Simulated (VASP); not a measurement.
# PbSe (Fm-3m) in VASP: notebook

Runs on PbSe. Level: LDA. Tasks: single point.

Everything below comes from runs of VASP 6.6.1. Logs are shortened: lines on timing, memory, paths and dates and some standing lists are left out, and cuts for length are marked.

## Step 1: The cell of the first run

It takes space group Fm-3m (No. 225, cubic). The conventional cell has a = 6.121 Å, b = 6.121 Å, c = 6.121 Å, α = 90.00°, β = 90.00°, γ = 90.00°. Pb (site symmetry m-3m) has 6 Se at 3.06 Å within 4.0 Å. Se (site symmetry m-3m) has 6 Pb at 3.06 Å within 4.0 Å.

## Step 2: Single point, LDA, non-collinear spin, zero start, spin-orbit coupling

Contents of INCAR:

```
PREC = Accurate
ENCUT = 500
EDIFF = 1E-6
ISMEAR = 0
SIGMA = 0.01
LREAL = F
LASPH = T
NELM = 200
ALGO = Normal
ISIF = 2
LWAVE = F
LCHARG = F
MAGMOM = 0 0 0 0 0 0
LORBIT = 11
LSORBIT = T
GGA_COMPAT = F
LORBMOM = T
NBANDS = 32
```

Contents of KPOINTS:

```
regular mesh
0
Gamma
  5 5 5
```

Contents of POSCAR:

```
PbSe
1.0
    0.0000000000      3.0606500000      3.0606500000
    3.0606500000      0.0000000000      3.0606500000
    3.0606500000      3.0606500000      0.0000000000
Pb Se
1 1
Direct
    0.0000000000      0.0000000000      0.0000000000
    0.5000000000      0.5000000000      0.5000000000
```

Potentials or basis: VASP PAW LDA potentials, release 64 (Pb_d, Se).

The run is started by

```bash
cat potpaw_LDA.64/Pb_d/POTCAR potpaw_LDA.64/Se/POTCAR > POTCAR
mpirun -np 1 vasp_ncl > vasp.out
```

OUTCAR:

```text
PREC = Accurate
   ENCUT = 500
   EDIFF = 1E-6
   ISMEAR = 0
   LREAL = F
   LASPH = T
   NELM = 200
   ISIF = 2
   LORBIT = 11
   LSORBIT = T

 ion  position               nearest neighbor table
   1  0.000  0.000  0.000-   2 3.06   2 3.06   2 3.06   2 3.06   2 3.06   2 3.06
   2  0.500  0.500  0.500-   1 3.06   1 3.06   1 3.06   1 3.06   1 3.06   1 3.06

  LATTYP: Found a face centered cubic cell.
 ALAT       =     6.1213000000

  Lattice vectors:

 A1 = (   0.0000000000,   3.0606500000,   3.0606500000)
 A2 = (   3.0606500000,   0.0000000000,   3.0606500000)
 A3 = (   3.0606500000,   3.0606500000,   0.0000000000)

Analysis of symmetry for initial positions (statically):
=====================================================================
 Subroutine PRICEL returns:
 Original cell was already a primitive cell.

 Routine SETGRP: Setting up the symmetry group for a
 face centered cubic supercell.

 Subroutine GETGRP returns: Found 48 space group operations
 (whereof 48 operations were pure point group operations)
 out of a pool of 48 trial point group operations.

The static configuration has the point symmetry O_h .

Analysis of symmetry for dynamics (positions and initial velocities):
=====================================================================
 Subroutine PRICEL returns:
 Original cell was already a primitive cell.

 Routine SETGRP: Setting up the symmetry group for a
 face centered cubic supercell.

 Subroutine GETGRP returns: Found 48 space group operations
 (whereof 48 operations were pure point group operations)
 out of a pool of 48 trial point group operations.

The dynamic configuration has the point symmetry O_h .

Analysis of structural, dynamic, and magnetic symmetry:
=====================================================================
 Subroutine PRICEL returns:
 Original cell was already a primitive cell.

 Routine SETGRP: Setting up the symmetry group for a
 face centered cubic supercell.

 Subroutine GETGRP returns: Found 48 space group operations
 (whereof 48 operations were pure point group operations)
 out of a pool of 48 trial point group operations.

The overall configuration has the point symmetry O_h .

 Subroutine INISYM returns: Found 48 space group operations
 (whereof 48 operations are pure point group operations),
 and found     1 'primitive' translations

----------------------------------------------------------------------------------------

                                     Primitive cell

  volume of cell :      57.3418

  direct lattice vectors                    reciprocal lattice vectors
     0.000000000  3.060650000  3.060650000    -0.163363991  0.163363991  0.163363991
     3.060650000  0.000000000  3.060650000     0.163363991 -0.163363991  0.163363991
     3.060650000  3.060650000  0.000000000     0.163363991  0.163363991 -0.163363991

  length of vectors
     4.328412740  4.328412740  4.328412740     0.282954733  0.282954733  0.282954733

  position of ions in fractional coordinates (direct lattice)
     0.000000000  0.000000000  0.000000000
     0.500000000  0.500000000  0.500000000

  ion indices of the primitive-cell ions
   primitive index   ion index
                 1           1
                 2           2

----------------------------------------------------------------------------------------

 KPOINTS: regular mesh

Automatic generation of k-mesh.
 Grid dimensions read from file:
 generate k-points for:    5    5    5

 Generating k-lattice:

  Cartesian coordinates                     Fractional coordinates (reciprocal lattice)
    -0.032672798  0.032672798  0.032672798     0.200000000  0.000000000  0.000000000
     0.032672798 -0.032672798  0.032672798     0.000000000  0.200000000  0.000000000
     0.032672798  0.032672798 -0.032672798     0.000000000  0.000000000  0.200000000

  Length of vectors
     0.056590947  0.056590947  0.056590947

[... 78 lines left out ...]

 number of electron      19.9999997 magnetization       0.0000000      0.0000000      0.0000000

 Free energy of the ion-electron system (eV)
  ---------------------------------------------------
  ext. energy  EPLUGINS =         0.00000000
  ---------------------------------------------------
  free energy    TOTEN  =        -9.89734960 eV

  energy without entropy =       -9.89734960  energy(sigma->0) =       -9.89734960

 E-fermi :   4.5828     XC(G=0):  -9.8458

 val. band max:        4.4922583461   @ k =  -0.2000   0.2000   0.0000
 cond. band min:       5.2737406451   @ k =   0.4000   0.0000   0.0000
 fundamental gap:      0.7814822991
 Fermi energy:         4.5827883504

 k-point     1 :       0.0000    0.0000    0.0000
  band No.  band energies     occupation
      1     -13.3408      1.00000
      2     -13.3408      1.00000
      3     -13.3408      1.00000
      4     -13.3408      1.00000
      5     -10.7806      1.00000
      6     -10.7806      1.00000
[... 339 lines left out ...]
     31      16.1668      0.00000
     32      16.1817      0.00000

------------------------ aborting loop because EDIFF is reached ----------------------------------------

  FORCE on cell =-STRESS in cart. coord.  units (eV):
  Direction    XX          YY          ZZ          XY          YZ          ZX
  --------------------------------------------------------------------------------------
  -------------------------------------------------------------------------------------
  Total       -0.8683552     -0.8683552     -0.8683552      0.0000000      0.0000000      0.0000000
  in kB      -24.2625792    -24.2625792    -24.2625792      0.0000000      0.0000000      0.0000000
  external PRESSURE =     -24.2625792 kB  Pullay stress =       0.0000000 kB

 VOLUME and BASIS-vectors are now :
 -----------------------------------------------------------------------------
  energy-cutoff  :      500.00
  volume of cell :       57.34
      direct lattice vectors                 reciprocal lattice vectors
     0.000000000  3.060650000  3.060650000    -0.163363991  0.163363991  0.163363991
     3.060650000  0.000000000  3.060650000     0.163363991 -0.163363991  0.163363991
     3.060650000  3.060650000  0.000000000     0.163363991  0.163363991 -0.163363991

 POSITION                                       TOTAL-FORCE (eV/Angst)
 -----------------------------------------------------------------------------------
      0.00000      0.00000      0.00000         0.000000      0.000000      0.000000
      3.06065      3.06065      3.06065        -0.000000     -0.000000      0.000000
 -----------------------------------------------------------------------------------
    total drift:                                0.000000     -0.000000     -0.000000

  FREE ENERGIE OF THE ION-ELECTRON SYSTEM (eV)
  ---------------------------------------------------
  free  energy   TOTEN  =        -9.8973496015 eV

  energy  without entropy=       -9.8973496015  energy(sigma->0) =       -9.89734960

 orbital moment (x)

 # of ion     p       d       tot
 ----------------------------------------
  1         0.000  -0.000  -0.000
  2         0.000   0.000   0.000
 ----------------------------------------
            0.000  -0.000  -0.000

 orbital moment (y)

 # of ion     p       d       tot
 ----------------------------------------
  1         0.000   0.000   0.000
  2         0.000  -0.000  -0.000
 ----------------------------------------
            0.000   0.000   0.000

 orbital moment (z)

 # of ion     p       d       tot
 ----------------------------------------
  1         0.000  -0.000  -0.000
  2         0.000   0.000   0.000
 ----------------------------------------
            0.000  -0.000  -0.000

 Spin-Orbit-Coupling matrix elements

 Ion:    1  E_soc:     -0.8730118
 l=   1
     0.0000000    -0.0769911    -0.0769911
    -0.0769911     0.0000000    -0.0769911
    -0.0769911    -0.0769911     0.0000000
 l=   2
     0.0000000    -0.0137360     0.0000000    -0.0137360    -0.0547749
    -0.0137360     0.0000000    -0.0410812    -0.0137360    -0.0136937
     0.0000000    -0.0410812     0.0000000    -0.0410812     0.0000000
    -0.0137360    -0.0137360    -0.0410812     0.0000000    -0.0136937
    -0.0547749    -0.0136937     0.0000000    -0.0136937     0.0000000
 l=   3
     0.0000000     0.0000000     0.0000000     0.0000000     0.0000000     0.0000000     0.0000000
     0.0000000     0.0000000     0.0000000     0.0000000     0.0000000     0.0000000     0.0000000
     0.0000000     0.0000000     0.0000000     0.0000000     0.0000000     0.0000000     0.0000000
     0.0000000     0.0000000     0.0000000     0.0000000     0.0000000     0.0000000     0.0000000
     0.0000000     0.0000000     0.0000000     0.0000000     0.0000000     0.0000000     0.0000000
     0.0000000     0.0000000     0.0000000     0.0000000     0.0000000     0.0000000     0.0000000
     0.0000000     0.0000000     0.0000000     0.0000000     0.0000000     0.0000000     0.0000000

 Ion:    2  E_soc:     -0.0479760
 l=   1
     0.0000000    -0.0080119    -0.0080119
    -0.0080119     0.0000000    -0.0080119
    -0.0080119    -0.0080119     0.0000000
 l=   2
     0.0000000    -0.0000025     0.0000000    -0.0000025     0.0000184
    -0.0000025     0.0000000     0.0000138    -0.0000025     0.0000046
     0.0000000     0.0000138     0.0000000     0.0000138     0.0000000
    -0.0000025    -0.0000025     0.0000138     0.0000000     0.0000046
     0.0000184     0.0000046     0.0000000     0.0000046     0.0000000
 l=   3
     0.0000000     0.0000000     0.0000000     0.0000000     0.0000000     0.0000000     0.0000000
     0.0000000     0.0000000     0.0000000     0.0000000     0.0000000     0.0000000     0.0000000
     0.0000000     0.0000000     0.0000000     0.0000000     0.0000000     0.0000000     0.0000000
     0.0000000     0.0000000     0.0000000     0.0000000     0.0000000     0.0000000     0.0000000
     0.0000000     0.0000000     0.0000000     0.0000000     0.0000000     0.0000000     0.0000000
     0.0000000     0.0000000     0.0000000     0.0000000     0.0000000     0.0000000     0.0000000
     0.0000000     0.0000000     0.0000000     0.0000000     0.0000000     0.0000000     0.0000000

 total charge

# of ion       s       p       d       tot
------------------------------------------
    1        1.454   0.583   9.836  11.873
    2        1.480   2.298   0.018   3.796
--------------------------------------------------
tot          2.934   2.880   9.854  15.669

 magnetization (x)

# of ion       s       p       d       tot
------------------------------------------
    1        0.000  -0.000   0.000   0.000
    2       -0.000   0.000  -0.000   0.000
--------------------------------------------------
tot          0.000  -0.000  -0.000   0.000

 magnetization (y)

# of ion       s       p       d       tot
------------------------------------------
    1       -0.000   0.000   0.000  -0.000
    2        0.000  -0.000  -0.000  -0.000
--------------------------------------------------
tot         -0.000   0.000  -0.000  -0.000

 magnetization (z)

# of ion       s       p       d       tot
------------------------------------------
    1       -0.000   0.000   0.000  -0.000
    2        0.000  -0.000   0.000  -0.000
--------------------------------------------------
tot         -0.000   0.000   0.000  -0.000
```

It took 40 s on 1 thread of Intel Xeon (Emerald Rapids), shared host; peak memory 0.25 GiB.

Results:

```
Free energy                                           : -9.8973 eV
Pressure                                              : -2.4 GPa
Net moment                                            : 0.00 μB per cell
Valence electrons inside the program's atomic spheres : Pb 11.87; Se 3.80
```

Moments on the atoms (μB; x, y, z):
```
Pb  0.00 0.00 0.00
Se  0.00 0.00 0.00
```

Caveat: this odd mesh misses L, so gap, dielectric constants and Born charges aren't listed.

## Step 3: Single point, LDA

Contents of INCAR:

```
SYSTEM = PbSe
ALGO = Normal ; EDIFF = 1E-6
ENCUT = 500 ; GGA_COMPAT = .FALSE.
ISIF = 2 ; ISMEAR = 0
LASPH = .TRUE. ; LCHARG = .TRUE.
LELF = .TRUE. ; LREAL = .FALSE.
LVHAR = .TRUE. ; LWAVE = .FALSE.
NBANDS = 17 ; NELM = 120
PREC = Accurate ; SIGMA = 0.01
```

Contents of KPOINTS:

```
k-points
0
G
  5 5 5
  0 0 0
```

POSCAR is that of step 2.

Potentials or basis: VASP PAW LDA potentials, release 64 (Pb_d, Se).

The run is started by

```bash
cat potpaw_LDA.64/Pb_d/POTCAR potpaw_LDA.64/Se/POTCAR > POTCAR
mpirun -np 1 vasp_std > vasp.out
```

It took 6.5 s on 1 thread of Intel Xeon 8481C, shared host; peak memory 0.15 GiB.

Results (log left out):

```yaml
Free_energy: -9.4592 eV
Pressure: -2.2 GPa
```

Levels at points of the mesh, in eV from the Fermi level:
| k point | band 8 | band 9 | band 10 | band 11 | band 12 | band 13 |
| --- | --- | --- | --- | --- | --- | --- |
| (0.00, 0.00, 0.00) | -1.53 | -1.53 | -1.53 | 4.94 | 4.94 | 4.94 |

Caveat: this odd mesh misses L, so gap, dielectric constants and Born charges aren't listed; spin-orbit coupling is left out, which moves the levels of the heavy elements.
